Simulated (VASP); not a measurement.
# Sr4Sc: relaxation of cell and atoms with PBE

Sr4Sc:

```
CELL_PARAMETERS angstrom
5.26016 0.00000 0.00000
0.00000 5.26016 0.00000
0.00000 0.00000 5.26016
ATOMIC_POSITIONS crystal
Sr 0.00000 0.00000 0.00000
Sr 0.50000 0.00000 0.00000
Sr 0.00000 0.50000 0.00000
Sr 0.00000 0.00000 0.50000
Sc 0.50000 0.50000 0.50000
```

The cell was generated, and may not be a known phase.

```
Program                : VASP 6.6.1
Task                   : relaxation of cell and atoms
Functional             : PBE
Potentials or basis    : VASP PAW PBE potentials, release 64 (Sr_sv, Sc_sv)
Cutoff                 : 500 eV
k mesh                 : 3 × 3 × 3
Occupations            : gaussian, width 0.2 eV
Spin                   : no spin polarisation
Dipole correction      : no
Further INCAR settings : ALGO = Normal; EDIFF = 1e-07; IBRION = 2; EDIFFG = -0.08; NSW = 36; ISIF = 3
```

```yaml
Relaxed_volume: 52.54 Å³/atom
Relaxed_cell: a = 6.405 Å, b = 6.405 Å, c = 6.405 Å, α = 90.00°, β = 90.00°, γ = 90.00°
Space_group_after_relaxing_to_0.1_Å: Pm-3m (No. 221)
Energy_gained_by_relaxing: 628.2 meV/atom
Ionic_steps: 5
Pressure_after_relaxing: -0.1 GPa
Band_gap_on_the_k_mesh: zero (an odd number of electrons rules out a gap without spin polarisation)
```

Step by step:
```
step  energy change (eV)  largest force (eV/Å)  pressure (GPa)  volume (Å³)
   1              0.0000                0.0000           14.93       145.54
   2             -2.8291                0.0000            2.46       210.50
   3             -3.0756                0.0000            0.97       234.16
   4             -3.0811                0.0000           -0.62       286.67
   5             -3.1410                0.0000           -0.13       262.72
```

Final structure:
```yaml
crystal:
  lattice:
    - [6.40467, 0.00000, 0.00000]
    - [0.00000, 6.40467, 0.00000]
    - [0.00000, 0.00000, 6.40467]
  atoms:
    - { symbol: Sr, position: [0.00000, 0.00000, 0.00000] }
    - { symbol: Sr, position: [0.50000, 0.00000, 0.00000] }
    - { symbol: Sr, position: [0.00000, 0.50000, 0.00000] }
    - { symbol: Sr, position: [0.00000, 0.00000, 0.50000] }
    - { symbol: Sc, position: [0.50000, 0.50000, 0.50000] }
```

Levels at points of the mesh, in eV from the Fermi level:
```tsv
k point	band 23	band 24	band 25	band 26	band 27	band 28	band 29	band 30
(0.00, 0.00, 0.00)	-0.36	-0.36	-0.36	-0.32	-0.32	0.65	0.66	0.66
```

Run time: 5.2 min on 1 thread of Intel Xeon 8481C, with other jobs on the host, peak memory 0.25 GiB.

Caveat: the k points lie up to 0.33 Å⁻¹ apart in the final cell, too coarse for converged energies and pressures of a metal; the volume moved by over 15 % at a fixed basis, so the end points are rough.
